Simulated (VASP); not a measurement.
Wanted: the native input for a VASP 6.6.1 run.

* Task: single point
* Functional: PBE
* Potentials or basis: VASP PAW PBE potentials, release 64 (Sb, As, N)
* Cutoff: 520 eV
* k mesh: 16 × 16 × 8
* Occupations: gaussian, width 0.1 eV
* Spin: no spin polarisation
* Dipole correction: no
* Further INCAR settings: ALGO = Normal; EDIFF = 1e-06; NBANDS = 18

The structure of SbAsN2 lies in POSCAR:

```
SbAsN2
1.0
    3.0476906023      0.0000000000      0.0000000000
    0.0000000000      3.0476906023      0.0000000000
    0.0000000000      0.0000000000      6.3184046193
Sb As N
1 1 2
Direct
    0.0000000000      0.0000000000      0.0000000000
    0.5000000000      0.5000000000      0.5000000000
    0.5000000000      0.5000000000      0.8096824330
    0.5000000000      0.5000000000      0.1903175670
```

The cell was generated, and may not be a known phase.

One way to write it, as run:

INCAR

```
PREC = Accurate ; ENCUT = 520
EDIFF = 1E-6 ; ISMEAR = 0
SIGMA = 0.1 ; LREAL = False
LASPH = True ; NELM = 100
ALGO = Normal ; ISIF = 2
LWAVE = False ; LCHARG = False
GGA = PE ; NBANDS = 18
```

KPOINTS

```
regular mesh
0
Gamma
  16 16 8
```

Potentials or basis: VASP PAW PBE potentials, release 64 (Sb, As, N).

Run with:

```bash
$ cat potpaw_PBE.64/Sb/POTCAR potpaw_PBE.64/As/POTCAR potpaw_PBE.64/N/POTCAR > POTCAR
$ mpirun -np 1 vasp_std > vasp.out
```

It gave:

```
Pressure               : -0.4 GPa
Largest force          : 0.093 eV/Å
Band gap on the k mesh : zero (bands 10 and 11 overlap by 2.83 eV)
```

Caveat: spin-orbit coupling is left out, which moves the levels of the heavy elements.

It took 65 s on 1 thread of Intel(R) Xeon(R) 6975P-C (Granite Rapids), on a shared host, peak memory 0.36 GiB.
